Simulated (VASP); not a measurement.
Set up this calculation in VASP 6.6.1, as the native input.

| Item | Value |
| --- | --- |
| Task | single point |
| Functional | PBEsol |
| Potentials or basis | VASP PAW PBE potentials, release 64 (Si) |
| Cutoff | 520 eV |
| k mesh | 2 × 2 × 2 |
| Occupations | gaussian, width 0.02 eV |
| Spin | no spin polarisation |
| Dipole correction | no |
| Further INCAR settings | LREAL = Auto; ALGO = Normal; EDIFF = 1e-07; NBANDS = 48 |

The structure of Si (a cell with a defect) lies in POSCAR:

```
Si
1.0
    0.0000000000      5.4300000000      5.4300000000
    5.4300000000      0.0000000000      5.4300000000
    5.4300000000      5.4300000000      0.0000000000
Si
17
Direct
   -0.0002392487     -0.0012390809      0.0013812304
    0.1217687982      0.1280568927      0.1224477974
   -0.0064780294      0.0023429057      0.5026467853
    0.1211741122      0.1286931919      0.6288202261
   -0.0000918455      0.5005835543      0.0009291422
    0.1247119488      0.6251531233      0.1252406165
   -0.0001968261      0.5011682070      0.4988026782
    0.1216753040      0.6221356033      0.6283254113
    0.5018080165      0.0021076401     -0.0059345163
    0.6274727478      0.1280223644      0.1225107276
    0.5013230354      0.0024736493      0.5026625857
    0.6248128603      0.1250324562      0.6253392644
    0.4984373179      0.5005471872      0.0008106175
    0.6276387146      0.6221570537      0.1223501209
    0.5017862858      0.4937603040      0.5023573964
    0.6275146929      0.6222977658      0.6282005235
    0.3745434152      0.8751666119      0.3755649130
```

One way to write it, as run:

INCAR

```
ALGO = Normal
EDIFF = 1E-7
ENCUT = 520
GGA = PS
ISIF = 2
ISMEAR = 0
LASPH = True
LCHARG = True
LELF = True
LREAL = Auto
LVHAR = True
LWAVE = False
NBANDS = 48
NELM = 60
PREC = Accurate
SIGMA = 0.02
```

KPOINTS

```
k-points
0
Gamma
  2 2 2
```

Potentials or basis: VASP PAW PBE potentials, release 64 (Si).

Run with:

```sh
$ cat potpaw_PBE.64/Si/POTCAR > POTCAR
$ mpirun -np 1 vasp_std > vasp.out
```

It gave:

```yaml
Pressure: 3.5 GPa
Largest_force: 0.018 eV/Å
Band_gap_on_the_k_mesh: zero (band 34 reaches 6.81 eV, above the bottom of band 35 at 6.56 eV)
```

Caveat: the k points lie up to 0.50 Å⁻¹ apart; the PAW data sets were made with another functional, which shifts forces and pressure a little.

Wall time 2.9 min on 1 thread of Intel(R) Xeon(R) 6975P-C (Granite Rapids), with other jobs on the host, peak memory 0.46 GiB.
